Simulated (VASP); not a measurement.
# SiGe3O8: single point with PBE

SiGe3O8:

```
CELL_PARAMETERS angstrom
4.62037 0.00000 0.00000
0.00000 4.62037 0.00000
0.00000 0.00000 6.81816
ATOMIC_POSITIONS crystal
Si 0.50000 0.50000 0.00000
Ge 0.50000 0.00000 0.75000
Ge 0.00000 0.50000 0.25000
Ge 0.00000 0.00000 0.50000
O 0.25000 0.90321 0.62500
O 0.75000 0.40321 0.12500
O 0.90321 0.75000 0.37500
O 0.40321 0.25000 0.87500
O 0.09679 0.25000 0.37500
O 0.59679 0.75000 0.87500
O 0.75000 0.09679 0.62500
O 0.25000 0.59679 0.12500
```

```
Program                : VASP 6.6.1
Task                   : single point
Functional             : PBE
Potentials or basis    : VASP PAW PBE potentials, release 64 (Si, Ge_d, O)
Cutoff                 : 600 eV
k mesh                 : 4 × 4 × 4
Occupations            : gaussian, width 0.1 eV
Spin                   : no spin polarisation
Dipole correction      : no
Further INCAR settings : ALGO = Normal; EDIFF = 1e-06; NBANDS = 59
```

- Pressure: 112.7 GPa
- Largest force: 9.725 eV/Å
- Band gap on the k mesh: 6.44 eV (least direct gap 6.53 eV)

Forces on the atoms (eV/Å):
```
Si   0.000  0.000  0.000
Ge   0.000  0.000 -0.063
Ge   0.000  0.000  0.063
Ge   0.000  0.000  0.000
O    0.038 -8.143  0.035
O   -6.243 -5.847 -4.627
O   -8.143 -0.038 -0.035
O   -5.847  6.243  4.627
O    8.143  0.038 -0.035
O    5.847 -6.243  4.627
O   -0.038  8.143  0.035
O    6.243  5.847 -4.627
```

Stress tensor (GPa, compression positive):
```
114.11   0.00   0.00
  0.00 114.11   0.00
  0.00   0.00 109.76
```

Levels at points of the mesh, in eV from the valence-band top:
```tsv
k point	band 44	band 45	band 46	band 47	band 48	band 49	band 50	band 51
(0.00, 0.00, 0.00)	-0.31	-0.31	-0.08	-0.08	6.44	9.81	9.81	10.41
(0.50, 0.00, 0.00)	-0.61	-0.57	-0.32	-0.21	8.56	8.67	10.75	10.78
(0.50, 0.50, 0.00)	-0.31	-0.18	-0.18	0.00	9.96	9.99	9.99	10.01
(0.00, 0.00, 0.50)	-0.34	-0.34	-0.17	-0.17	7.55	7.71	10.39	10.55
(0.50, 0.00, 0.50)	-0.37	-0.32	-0.24	-0.12	9.20	9.37	9.49	9.54
(0.50, 0.50, 0.50)	-0.54	-0.46	-0.46	-0.35	10.19	10.21	10.21	10.22
```

Run time: 8.6 min on 1 thread of Oxide Virtual Turin-like Processor, with other jobs on the host, peak memory 0.33 GiB.

Caveat: the cell stands under pressure; forces of over 1 eV/Å act on the atoms, so gaps and moduli don't describe the material at rest. A k mesh can miss the band edges.
